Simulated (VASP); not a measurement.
Here is a VASP 6.6.1 calculation.

The input INCAR:

```
SYSTEM = Lu3Pt2
PREC = Accurate ; ENCUT = 520
EDIFF = 1E-6 ; ISMEAR = 0
SIGMA = 0.1 ; LREAL = .FALSE.
LASPH = .TRUE. ; NELM = 100
ALGO = Fast ; ISIF = 2
LWAVE = .FALSE. ; LCHARG = .FALSE.
GGA = PE ; NBANDS = 56
```

Contents of KPOINTS:

```
regular mesh
0
G
  3 3 3
  0 0 0
```

POSCAR

```
Lu3Pt2
1.0
    3.6759721500      2.1223235100      2.9285574100
   -3.6759721500      2.1223235100      2.9285574100
    0.0000000000     -4.2446470200      2.9285574100
Lu Pt
3 2
Direct
    0.0000000000      0.5000000000      0.0000000000
    0.0000000000      0.0000000000      0.5000000000
    0.5000000000      0.0000000000      0.0000000000
    0.8187567600      0.8187567600      0.8187567600
    0.1812432400      0.1812432400      0.1812432400
```

Potentials or basis: VASP PAW PBE potentials, release 64 (Lu, Pt).

Run with:

```bash
$ cat potpaw_PBE.64/Lu/POTCAR potpaw_PBE.64/Pt/POTCAR > POTCAR
$ mpirun -np 1 vasp_std > vasp.out
```

**Question.** What does it give for the largest force?

**Answer.** 1.797 eV/Å.

**Question.** Predict the pressure.

**Answer.** 59.0 GPa.

**Question.** Estimate the band gap on the k mesh.

**Answer.** Zero (an odd number of electrons rules out a gap without spin polarisation).

Forces on the atoms (eV/Å):
```
Lu   0.000  0.000  0.000
Lu   0.000  0.000  0.000
Lu   0.000  0.000  0.000
Pt   0.000  0.000 -1.797
Pt   0.000  0.000  1.797
```

Caveat: the k points lie up to 0.41 Å⁻¹ apart, too coarse for converged energies and pressures of a metal; spin-orbit coupling is left out, which moves the levels of the heavy elements; forces of over 1 eV/Å act on the atoms, so gaps and moduli don't describe the material at rest.

Run time: the PBE single point behind this (5 atoms in its input) took 2.6 min of wall time on one MPI rank of Intel Xeon Platinum 8488C (Sapphire Rapids). The host was shared with other jobs, which can slow a run.
